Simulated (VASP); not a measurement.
Set up this calculation in VASP 6.6.1, as the native input.

```
Task                   : single point
Functional             : r2SCAN
Potentials or basis    : VASP PAW PBE potentials, release 64 (C, Si)
Cutoff                 : 520 eV
k mesh                 : 1 × 1 × 1, shifted
Occupations            : fermi-dirac, width 0.05 eV
Spin                   : no spin polarisation
Dipole correction      : no
Further INCAR settings : LREAL = Auto; ALGO = Normal; EDIFF = 1e-06; NBANDS = 163; ISYM = 0
```

The system is SiC62 (a cell with a defect).

```
C Si
1.0
     7.10761    0.00000    0.00000
     0.00000    7.10761    0.00000
     0.00000    0.00000    7.10761
C Si
62 1
Cartesian
  7.0968 7.0961 7.0946
  7.0969 7.0963 3.5433
  7.0969 3.5446 7.0949
  0.0009 3.5460 3.5445
  3.5453 7.0962 7.0949
  3.5467 0.0003 3.5444
  3.5467 3.5458 7.1065
  0.8857 0.8849 0.8834
  0.8855 0.8846 4.4348
  0.8855 4.4363 0.8831
  0.8739 4.4350 4.4336
  4.4372 0.8847 0.8832
  4.4357 0.8731 4.4337
  4.4358 4.4351 0.8717
  1.7757 1.7749 0.0084
  1.7979 1.7971 3.5666
  1.7514 5.3307 0.0020
  1.7482 5.3559 3.5415
  5.3314 1.7506 0.0021
  5.3565 1.7475 3.5417
  5.3085 5.3077 7.0736
  5.3326 5.3322 3.4421
  2.6740 2.6732 0.9046
  2.6497 2.6487 4.5358
  2.6510 6.2304 0.8684
  2.6259 6.2333 4.4364
  6.2310 2.6502 0.8685
  6.2342 2.6250 4.4366
  6.2068 6.2060 0.8620
  6.1845 6.1838 4.4114
  1.7757 0.0099 1.7736
  1.7514 0.0033 5.3293
  1.7978 3.5680 1.7956
  1.7481 3.5429 5.3545
  5.3313 0.0034 1.7492
  5.3084 7.0749 5.3063
  5.3565 3.5431 1.7461
  5.3329 3.4435 5.3313
  2.6740 0.9060 2.6718
  2.6511 0.8698 6.2289
  2.6494 4.5376 2.6467
  2.6258 4.4380 6.2320
  6.2310 0.8699 2.6488
  6.2068 0.8635 6.2046
  6.2343 4.4382 2.6235
  6.1846 4.4129 6.1825
  0.0106 1.7750 1.7737
  0.0041 1.7507 5.3293
  0.0041 5.3306 1.7493
  7.0756 5.3076 5.3062
  3.5687 1.7970 1.7955
  3.5435 1.7472 5.3546
  3.5436 5.3560 1.7459
  3.4442 5.3326 5.3314
  0.9068 2.6733 2.6719
  0.8707 2.6502 6.2288
  0.8707 6.2303 2.6488
  0.8642 6.2059 6.2044
  4.5382 2.6484 2.6468
  4.4389 2.6248 6.2323
  4.4389 6.2336 2.6234
  4.4137 6.1840 6.1826
  3.9912 3.9901 3.9891
```

The input as run:

POSCAR

```
SiC62
1.0
    7.1076060000      0.0000000000      0.0000000000
    0.0000000000      7.1076060000      0.0000000000
    0.0000000000      0.0000000000      7.1076060000
C Si
62 1
Direct
    0.9984820000      0.9983790000      0.9981770000
    0.9984920000      0.9984060000      0.4985170000
    0.9984950000      0.4987100000      0.9982110000
    0.0001300000      0.4988990000      0.4986900000
    0.4987990000      0.9984010000      0.9982080000
    0.4990000000      0.0000370000      0.4986760000
    0.4990000000      0.4988780000      0.9998500000
    0.1246060000      0.1245000000      0.1242920000
    0.1245820000      0.1244610000      0.6239480000
    0.1245820000      0.6241640000      0.1242520000
    0.1229530000      0.6239810000      0.6237870000
    0.6242850000      0.1244660000      0.1242650000
    0.6240790000      0.1228360000      0.6237940000
    0.6240860000      0.6239970000      0.1226380000
    0.2498290000      0.2497240000      0.0011830000
    0.2529550000      0.2528480000      0.5018040000
    0.2464060000      0.7500030000      0.0002800000
    0.2459610000      0.7535460000      0.4982690000
    0.7500960000      0.2462960000      0.0002970000
    0.7536310000      0.2458660000      0.4982940000
    0.7468730000      0.7467660000      0.9952110000
    0.7502720000      0.7502130000      0.4842850000
    0.3762130000      0.3761030000      0.1272680000
    0.3728040000      0.3726590000      0.6381610000
    0.3729870000      0.8765760000      0.1221790000
    0.3694510000      0.8769870000      0.6241760000
    0.8766700000      0.3728680000      0.1221950000
    0.8771190000      0.3693280000      0.6242050000
    0.8732600000      0.8731520000      0.1212840000
    0.8701280000      0.8700290000      0.6206640000
    0.2498310000      0.0013930000      0.2495330000
    0.2464160000      0.0004640000      0.7497990000
    0.2529430000      0.5020030000      0.2526300000
    0.2459410000      0.4984670000      0.7533530000
    0.7500850000      0.0004830000      0.2461040000
    0.7468640000      0.9954010000      0.7465600000
    0.7536360000      0.4984960000      0.2456700000
    0.7503070000      0.4844810000      0.7500840000
    0.3762160000      0.1274750000      0.3759140000
    0.3729880000      0.1223790000      0.8763640000
    0.3727580000      0.6384130000      0.3723760000
    0.3694330000      0.6243950000      0.8768120000
    0.8766610000      0.1223930000      0.3726670000
    0.8732550000      0.1214840000      0.8729480000
    0.8771350000      0.6244250000      0.3691070000
    0.8701410000      0.6208710000      0.8698420000
    0.0014850000      0.2497390000      0.2495450000
    0.0005720000      0.2463130000      0.7497990000
    0.0005800000      0.7499890000      0.2461100000
    0.9954920000      0.7467530000      0.7465500000
    0.5020980000      0.2528220000      0.2526230000
    0.4985560000      0.2458240000      0.7533620000
    0.4985610000      0.7535600000      0.2456450000
    0.4845820000      0.7502680000      0.7501010000
    0.1275860000      0.3761220000      0.3759220000
    0.1225020000      0.3728750000      0.8763610000
    0.1225010000      0.8765650000      0.3726740000
    0.1215920000      0.8731340000      0.8729290000
    0.6384940000      0.3726190000      0.3723920000
    0.6245320000      0.3692990000      0.8768440000
    0.6245250000      0.8770350000      0.3690970000
    0.6209800000      0.8700480000      0.8698510000
    0.5615400000      0.5613870000      0.5612460000
```

INCAR.step1

```
ALGO     = Normal         # electronic algorithm
EDIFF    = 1E-4           # SCF threshold, eV
ENCUT    = 520            # plane-wave cutoff, eV
GGA      = PE             # functional
ISMEAR   = -1             # smearing method
ISYM     = 0            
LASPH    = T              # aspherical terms in the spheres
LCHARG   = F              # write CHGCAR
LREAL    = Auto         
LWAVE    = T              # write WAVECAR
NBANDS   = 163            # bands
NELM     = 100            # most SCF steps
PREC     = Accurate       # precision mode
SIGMA    = 0.05           # smearing width, eV
```

INCAR.step2

```
ALGO     = Normal         # electronic algorithm
EDIFF    = 1E-6           # SCF threshold, eV
ENCUT    = 520            # plane-wave cutoff, eV
ISIF     = 2              # what is computed and relaxed
ISMEAR   = -1             # smearing method
ISTART   = 1            
ISYM     = 0            
LASPH    = T              # aspherical terms in the spheres
LCHARG   = F              # write CHGCAR
LMIXTAU  = T            
LREAL    = Auto         
LWAVE    = F              # write WAVECAR
METAGGA  = R2SCAN         # meta-GGA
NBANDS   = 163            # bands
NELM     = 100            # most SCF steps
PREC     = Accurate       # precision mode
SIGMA    = 0.05           # smearing width, eV
```

KPOINTS

```
Automatic mesh
0
Gamma
  1 1 1
  0.25 0.25 0.25
```

Potentials or basis: VASP PAW PBE potentials, release 64 (C, Si).

Command:

```bash
$ cat potpaw_PBE.64/C/POTCAR potpaw_PBE.64/Si/POTCAR > POTCAR
$ cp INCAR.step1 INCAR
$ mpirun -np 1 vasp_std > vasp.out
$ cp INCAR.step2 INCAR
$ mpirun -np 1 vasp_std > vasp.out
```

It gave:

| Property | Result |
| --- | --- |
| Pressure | 7.3 GPa |
| Largest force | 0.372 eV/Å |
| Band gap on the k mesh | zero (filled and empty bands touch) |

Caveat: the k points lie up to 0.44 Å⁻¹ apart; the PAW data sets were made with another functional, which shifts forces and pressure a little.

It took 26 min on 1 thread of Oxide Virtual Turin-like Processor (shared host), peak memory 0.48 GiB.
